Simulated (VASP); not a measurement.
Here is a VASP 6.6.1 calculation.

Contents of INCAR:

```
SYSTEM = Al
ALGO = Normal
EDIFF = 1E-6
ENCUT = 500
GGA = PS
GGA_COMPAT = .False.
ISIF = 2
ISMEAR = 0
LASPH = .True.
LCHARG = .False.
LREAL = .False.
LWAVE = .False.
NBANDS = 10
NELM = 120
PREC = Accurate
SIGMA = 0.15
```

The input KPOINTS:

```
k-points
0
Gamma
  24 24 14
  0 0 0
```

The input POSCAR:

```
Al
1.0
    2.8999457155      0.0000000000      0.0000000000
   -1.4499728577      2.5114266592      0.0000000000
    0.0000000000      0.0000000000      4.6373174459
Al
2
Direct
    0.6666666667      0.3333333333      0.7500000000
    0.3333333333      0.6666666667      0.2500000000
```

Potentials or basis: VASP PAW PBE potentials, release 64 (Al).

Launch:

```console
$ cat potpaw_PBE.64/Al/POTCAR > POTCAR
$ mpirun -np 1 vasp_std > vasp.out
```

Question: Estimate the pressure.

Answer: -2.4 GPa.

Question: Estimate the band gap on the k mesh.

Answer: Zero (bands 3 and 4 overlap by 7.69 eV).

Stress tensor (GPa, compression positive):
```
-3.01  0.00  0.00
 0.00 -3.01  0.00
 0.00  0.00 -1.20
```

Caveat: the PAW data sets were made with another functional, which shifts forces and pressure a little.

Timing: the PBEsol single point behind this (2 atoms in its input) took 75 s (wall time) on one MPI rank of AMD EPYC 7R43 (Zen 3). The host was shared with other jobs, which can slow a run.
